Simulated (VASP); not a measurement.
# GaN in VASP: single point with PBEsol

Aim: the single point of GaN with PBEsol.

All numbers are computed with VASP 6.6.1; they aren't measurements. Logs are shortened: lines on timing, memory, paths and dates and some standing lists are left out, and cuts for length are marked.

### 1 The cell of the first run

The cell holds a slab with vacuum, 2 atoms: a = 3.226 Å, b = 3.226 Å, c = 21.960 Å, α = 90.00°, β = 90.00°, γ = 120.00°.

### 2 Single point, PBEsol

INCAR reads:

```
SYSTEM = GaN
PREC = Accurate
ENCUT = 520
EDIFF = 1E-6
ISMEAR = 0
SIGMA = 0.04
LREAL = .False.
LASPH = .True.
NELM = 120
ALGO = Normal
ISIF = 2
LWAVE = .False.
LCHARG = .False.
LDIPOL = .True.
IDIPOL = 3
DIPOL = 0.5 0.5 0.651
GGA = PS
NBANDS = 16
GGA_COMPAT = .False.
NELMDL = -8
```

KPOINTS reads:

```
regular mesh
0
Gamma
  12 12 1
  0 0 0
```

POSCAR reads:

```
GaN
1.0
    3.2262872128      0.0000000000      0.0000000000
   -1.6131436064      2.7940466862      0.0000000000
    0.0000000000      0.0000000000     21.9600000000
Ga N
1 1
Direct
    0.3333333333      0.6666666667      0.6503674555
    0.0000000000      0.0000000000      0.6511252542
```

Potentials or basis: VASP PAW PBE potentials, release 64 (Ga_d, N).

The run is started by

```console
$ cat potpaw_PBE.64/Ga_d/POTCAR potpaw_PBE.64/N/POTCAR > POTCAR
$ mpirun -np 1 vasp_std > vasp.out
```

OUTCAR:

```text
SYSTEM = GaN
   PREC = Accurate
   ENCUT = 520
   EDIFF = 1E-6
   ISMEAR = 0
   LREAL = .False.
   LASPH = .True.
   NELM = 120
   ISIF = 2
   GGA = PS
   NELMDL = -8

 ion  position               nearest neighbor table
   1  0.333  0.667  0.650-   2 1.86   2 1.86   2 1.86
   2  0.000  0.000  0.651-   1 1.86   1 1.86   1 1.86

  LATTYP: Found a hexagonal cell.
 ALAT       =     3.2262872128
 C/A-ratio  =     6.8065855739

  Lattice vectors:

 A1 = (   3.2262872128,   0.0000000000,   0.0000000000)
 A2 = (  -1.6131436064,   2.7940466862,   0.0000000000)
 A3 = (   0.0000000000,   0.0000000000,  21.9600000000)

Analysis of symmetry for initial positions (statically):
=====================================================================
 Subroutine PRICEL returns:
 Original cell was already a primitive cell.

 Routine SETGRP: Setting up the symmetry group for a
 hexagonal supercell.

 Subroutine GETGRP returns: Found  6 space group operations
 (whereof  6 operations were pure point group operations)
 out of a pool of 24 trial point group operations.

The static configuration has the point symmetry C_3v.

Analysis of symmetry for dynamics (positions and initial velocities):
=====================================================================
 Subroutine PRICEL returns:
 Original cell was already a primitive cell.

 Routine SETGRP: Setting up the symmetry group for a
 hexagonal supercell.

 Subroutine GETGRP returns: Found  6 space group operations
 (whereof  6 operations were pure point group operations)
 out of a pool of 24 trial point group operations.

The dynamic configuration has the point symmetry C_3v.

 Subroutine INISYM returns: Found  6 space group operations
 (whereof  6 operations are pure point group operations),
 and found     1 'primitive' translations

----------------------------------------------------------------------------------------

                                     Primitive cell

  volume of cell :     197.9562

  direct lattice vectors                    reciprocal lattice vectors
     3.226287213  0.000000000  0.000000000     0.309953806  0.178951913  0.000000000
    -1.613143606  2.794046686  0.000000000     0.000000000  0.357903826  0.000000000
     0.000000000  0.000000000 21.960000000     0.000000000  0.000000000  0.045537341

  length of vectors
     3.226287213  3.226287213 21.960000000     0.357903826  0.357903826  0.045537341

  position of ions in fractional coordinates (direct lattice)
     0.333333333  0.666666667  0.650367456
     0.000000000  0.000000000  0.651125254

  ion indices of the primitive-cell ions
   primitive index   ion index
                 1           1
                 2           2

----------------------------------------------------------------------------------------

 KPOINTS: regular mesh

Automatic generation of k-mesh.
 Grid dimensions read from file:
 generate k-points for:   12   12    1

 Generating k-lattice:

  Cartesian coordinates                     Fractional coordinates (reciprocal lattice)
     0.025829484  0.014912659  0.000000000     0.083333333 -0.000000000  0.000000000
     0.000000000  0.029825319  0.000000000     0.000000000  0.083333333  0.000000000
     0.000000000  0.000000000  0.045537341     0.000000000  0.000000000  1.000000000

  Length of vectors
     0.029825319  0.029825319  0.045537341

  Shift w.r.t. Gamma in fractional coordinates (k-lattice)
     0.000000000  0.000000000  0.000000000

 Subroutine IBZKPT returns following result:
 ===========================================

 Found     19 irreducible k-points:

 Following reciprocal coordinates:
            Coordinates               Weight
  0.000000  0.000000  0.000000      1.000000
  0.083333 -0.000000  0.000000      6.000000
  0.166667 -0.000000  0.000000      6.000000
  0.250000  0.000000  0.000000      6.000000
  0.333333 -0.000000  0.000000      6.000000
  0.416667 -0.000000  0.000000      6.000000
[... 11 lines left out ...]
  0.333333  0.250000  0.000000     12.000000
  0.333333  0.333333  0.000000      2.000000
   k-points           NKPTS =     19   k-points in BZ     NKDIM =     19   number of bands    NBANDS=     16
   number of dos      NEDOS =    301   number of ions     NIONS =      2
   total plane-waves  NPLWV =  96768
   dimension x,y,z NGX =    24 NGY =   24 NGZ =  168
   dimension x,y,z NGXF=    48 NGYF=   48 NGZF=  336
   ions per type =               1   1
   NGX,Y,Z   is equivalent  to a cutoff of  12.37, 12.37, 12.72 a.u.
   NGXF,Y,Z  is equivalent  to a cutoff of  24.73, 24.73, 25.44 a.u.
 SYSTEM =  GaN
   PREC   = accura    normal or accurate (medium, high low for compatibility)
   ISTART =      0    job   : 0-new  1-cont  2-samecut
   ICHARG =      2    charge: 1-file 2-atom 10-const
   ISPIN  =      1    spin polarized calculation?
   LNONCOLLINEAR =      F non collinear calculations
   LSORBIT =      F    spin-orbit coupling
   LASPH  =      T    aspherical Exc in radial PAW
   ENCUT  =  520.0 eV  38.22 Ry    6.18 a.u.   6.00  6.00 40.83*2*pi/ulx,y,z
   NELM   =    120;   NELMIN=  2; NELMDL= -8     # of ELM steps
   EDIFF  = 0.1E-05   stopping-criterion for ELM
   LREAL  =      F    real-space projection
   EDIFFG = 0.1E-04   stopping-criterion for IOM
   NSW    =      0    number of steps for IOM
   IBRION =     -1    ionic relax: 0-MD 1-quasi-New 2-CG
   NFREE  =      0    steps in history (QN), initial steepest desc. (CG)
   ISIF   =      2    stress and relaxation
   ISYM   =      2    0-nonsym 1-usesym 2-fastsym
   POTIM  = 0.5000    time-step for ionic-motion
   TEBEG  =    0.0;   TEEND  =   0.0 temperature during run
   PSTRESS=    0.0 pullay stress
   NELECT =      18.0000    total number of electrons
   NUPDOWN=      -1.0000    fix difference up-down
   EMIN   =  10.00;   EMAX   =-10.00  energy-range for DOS
   EFERMI =   0.00;   METHOD = LEGACY
   ISMEAR =     0;   SIGMA  =   0.04  broadening in eV -4-tet -1-fermi 0-gaus
   EFERMI_NEDOS =   21; number of points for ismear=-14 and -15
   IALGO  =     38    algorithm
   IMIX   =      4    mixing-type and parameters
     AMIX     =   0.40;   BMIX     =  1.00
     AMIX_MAG =   1.60;   BMIX_MAG =  1.00
  volume/ion in A,a.u.               =      98.98       667.94
  Fermi-wavevector in a.u.,A,eV,Ry     =   0.736166  1.391153  7.373555  0.541941
  Thomas-Fermi vector in A             =   1.829540
   LORBIT       =      0    0 simple, 1 ext, 2 COOP (PROOUT), +10 PAW based schemes
   GGA     = PS    functional components
   LHFCALC =     F    Hartree Fock is set to
   AEXX    =    0.0000 exact exchange contribution
   IVDW    =     0    specifies the selected vdW correction
   LEPSILON=     F    determine dielectric tensor
   LRPA    =     F    only Hartree local field effects (RPA)
 non-spin polarized calculation
 Gauss-broadening in eV      SIGMA  =   0.04
  energy-cutoff  :      520.00
  volume of cell :      197.96
 maximum number of plane-waves:      5400
 NGX is ok and might be reduce to    24
   NGX = 11   NGY = 11   NGZ = 81

 dipolmoment           0.000000      0.000000     -0.000000 electrons x Angstroem

 number of electron      18.0000004 magnetization

 dipolmoment           0.000000      0.000000      0.004770 electrons x Angstroem

 Free energy of the ion-electron system (eV)
  ---------------------------------------------------
  ext. energy  EPLUGINS =         0.00000000
  ---------------------------------------------------
  free energy    TOTEN  =       -12.23159582 eV

  energy without entropy =      -12.23159582  energy(sigma->0) =      -12.23159582

 E-fermi :  -3.9646     XC(G=0):  -1.9950

 val. band max:       -4.2162163556   @ k =   0.3333   0.3333   0.0000
 cond. band min:      -2.1276221809   @ k =   0.0000   0.0000   0.0000
 fundamental gap:      2.0885941747
 Fermi energy:        -3.9646296025

 k-point     1 :       0.0000    0.0000    0.0000
  band No.  band energies     occupation
      1     -19.4142      2.00000
      2     -17.5797      2.00000
      3     -17.5797      2.00000
      4     -17.3448      2.00000
      5     -17.3448      2.00000
      6     -16.6579      2.00000
[... 8 lines left out ...]
     15       2.8232      0.00000
     16       3.1334      0.00000

 k-point     2 :       0.0833   -0.0000    0.0000
  band No.  band energies     occupation
      1     -19.3624      2.00000
      2     -17.5835      2.00000
      3     -17.5608      2.00000
      4     -17.3530      2.00000
      5     -17.3460      2.00000
      6     -16.6202      2.00000
[... 8 lines left out ...]
     15       2.9724      0.00000
     16       3.2008      0.00000

 k-point     3 :       0.1667   -0.0000    0.0000
  band No.  band energies     occupation
      1     -19.2251      2.00000
      2     -17.5877      2.00000
      3     -17.5084      2.00000
      4     -17.3751      2.00000
      5     -17.3493      2.00000
      6     -16.5016      2.00000
[... 8 lines left out ...]
     15       3.3831      0.00000
     16       3.4093      0.00000

 k-point     4 :       0.2500    0.0000    0.0000
  band No.  band energies     occupation
      1     -19.0532      2.00000
      2     -17.5778      2.00000
      3     -17.4351      2.00000
      4     -17.4045      2.00000
      5     -17.3536      2.00000
      6     -16.2868      2.00000
[... 8 lines left out ...]
     15       3.7757      0.00000
     16       3.9055      0.00000
[... 229 lines left out ...]
 k-point    17 :       0.2500    0.2500    0.0000
  band No.  band energies     occupation
      1     -18.7682      2.00000
      2     -17.5658      2.00000
      3     -17.4431      2.00000
      4     -17.3810      2.00000
      5     -17.3012      2.00000
      6     -15.4677      2.00000
[... 8 lines left out ...]
     15       5.3358      0.00000
     16       5.4736      0.00000

 k-point    18 :       0.3333    0.2500    0.0000
  band No.  band energies     occupation
      1     -18.7248      2.00000
      2     -17.5580      2.00000
      3     -17.4467      2.00000
      4     -17.3891      2.00000
      5     -17.2895      2.00000
      6     -15.2214      2.00000
[... 8 lines left out ...]
     15       6.2540      0.00000
     16       6.3612      0.00000

 k-point    19 :       0.3333    0.3333    0.0000
  band No.  band energies     occupation
      1     -18.7059      2.00000
      2     -17.5611      2.00000
      3     -17.4442      2.00000
      4     -17.3958      2.00000
      5     -17.2890      2.00000
      6     -15.1204      2.00000
[... 8 lines left out ...]
     15       7.0253      0.00000
     16       7.3509      0.00000

------------------------ aborting loop because EDIFF is reached ----------------------------------------

 vacuum level on the upper side and lower side of the slab       (xc-potential included)         0.038        -0.054

  FORCE on cell =-STRESS in cart. coord.  units (eV):
  Direction    XX          YY          ZZ          XY          YZ          ZX
  --------------------------------------------------------------------------------------
  -------------------------------------------------------------------------------------
  Total       -1.5832147     -1.5832147     -0.0139315     -0.0000000      0.0000000      0.0000000
  in kB      -12.8139017    -12.8139017     -0.1127560     -0.0000000      0.0000000      0.0000000
  external PRESSURE =      -8.5801865 kB  Pullay stress =       0.0000000 kB

 VOLUME and BASIS-vectors are now :
 -----------------------------------------------------------------------------
  energy-cutoff  :      520.00
  volume of cell :      197.96
      direct lattice vectors                 reciprocal lattice vectors
     3.226287213  0.000000000  0.000000000     0.309953806  0.178951913  0.000000000
    -1.613143606  2.794046686  0.000000000     0.000000000  0.357903826  0.000000000
     0.000000000  0.000000000 21.960000000     0.000000000  0.000000000  0.045537341

 POSITION                                       TOTAL-FORCE (eV/Angst)
 -----------------------------------------------------------------------------------
     -0.00000      1.86270     14.28207        -0.000000     -0.000000      0.066785
      0.00000      0.00000     14.29871         0.000000      0.000000     -0.066785
 -----------------------------------------------------------------------------------
    total drift:                               -0.000006      0.000004     -0.000409

  FREE ENERGIE OF THE ION-ELECTRON SYSTEM (eV)
  ---------------------------------------------------
  free  energy   TOTEN  =       -12.2315958189 eV

  energy  without entropy=      -12.2315958189  energy(sigma->0) =      -12.23159582

 vacuum level on the upper side and lower side of the slab         1.227         1.132
```

Run time: 92 s. Hardware: 1 thread of Intel Xeon 8481C, shared host; peak memory 0.32 GiB.

Results:

* Free energy: -12.2316 eV
* Largest force: 0.067 eV/Å
* Band gap on the k mesh: 2.09 eV (least direct gap 2.44 eV)

Forces on the atoms (eV/Å):
```
Ga   0.000  0.000  0.067
N    0.000  0.000 -0.067
```

Levels at points of the mesh, in eV from the valence-band top:
```tsv
k point	band 5	band 6	band 7	band 8	band 9	band 10	band 11	band 12	band 13	band 14
(0.00, 0.00, 0.00)	-13.13	-12.44	-2.56	-0.35	-0.35	2.09	4.92	5.24	5.70	6.04
(0.50, 0.00, 0.00)	-13.06	-11.26	-6.12	-2.11	-0.34	4.69	5.08	8.23	9.32	9.61
```

Caveat: the PAW data sets were made with another functional, which shifts forces and pressure a little.
